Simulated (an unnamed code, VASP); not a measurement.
One calculation of Li2Se, two programs

INCAR

```
PREC     = Accurate       # precision mode
ENCUT    = 750            # plane-wave cutoff, eV
EDIFF    = 1E-6           # SCF threshold, eV
ISMEAR   = 1              # smearing method
SIGMA    = 0.2            # smearing width, eV
LREAL    = False          # projectors in reciprocal space
LASPH    = True           # aspherical terms in the spheres
NELM     = 120            # most SCF steps
ALGO     = Normal         # electronic algorithm
ISIF     = 2              # what is computed and relaxed
LWAVE    = False          # write WAVECAR
LCHARG   = False          # write CHGCAR
GGA      = PE             # functional
NBANDS   = 13             # bands
GGA_COMPAT= False
```

Contents of KPOINTS:

```
regular mesh
0
Gamma
  6 6 6
```

Contents of POSCAR:

```
Li2Se
1.0
    0.0000000000      2.9935210614      2.9935210614
    2.9935210614      0.0000000000      2.9935210614
    2.9935210614      2.9935210614      0.0000000000
Se Li
1 2
Direct
    0.0000000000      0.0000000000      0.0000000000
    0.2500000000      0.2500000000      0.2500000000
    0.7500000000      0.7500000000      0.7500000000
```

Input for the unnamed code:

```yaml
crystal:
  lattice:
    - [0.0, 2.9935210614, 2.9935210614]
    - [2.9935210614, 0.0, 2.9935210614]
    - [2.9935210614, 2.9935210614, 0.0]
  atoms:
    - { symbol: Se, position: [0.0, 0.0, 0.0] }
    - { symbol: Li, position: [0.25, 0.25, 0.25] }
    - { symbol: Li, position: [0.75, 0.75, 0.75] }
kpoints:
  mp_grid: { grid: [6, 6, 6] }
hamiltonian:
  xc: pbe
scf:
  occupations: { method: methfessel_paxton, width: 0.2 }
  n_extra_bands: 4
output:
  forces: true
  stress: true
  eigenvalues: true
```

Alike in both runs: task single point; functional PBE; k mesh 6 × 6 × 6; occupations methfessel-paxton of order 1, width 0.2 eV; no spin polarisation.

|  | VASP | unnamed code |
| --- | --- | --- |
| version | VASP 6.6.1 | unnamed code |
| potentials or method | VASP PAW PBE potentials, release 64 (Se, Li_sv) | plane waves |
| plane-wave cutoff (eV) | 750 | 420 |
| valence electrons in the cell | 12 | 22 |

```csv
,VASP,unnamed code,unnamed code less VASP
gap on the k mesh at the Fermi level (eV),2.97,2.97,+0.006
pressure (GPa),0.3,0.3,+0.07
```

VASP's potentials hold 12 valence electrons a cell and the unnamed code's 22, so a difference there can come from the potentials and not from the codes.

Run times:

|  | unnamed code | VASP |
| --- | --- | --- |
| wall time | 0.76 s | not given |
| run on | 4 threads | 1 core |
| processor | Arm Neoverse N1 | Intel Xeon 8259CL |
| launch command | `dft run input.yaml --threads 4 --pin off --max-ram 3686MiB --backend cpu --events-out ev --progress --plain --runs-dir out` | `mpirun -np 1 vasp_std > vasp.out` |

Each time is that of a single run on a host shared with other jobs, which can slow it. A run may also have computed things that aren't shown. The unnamed code was a development build.
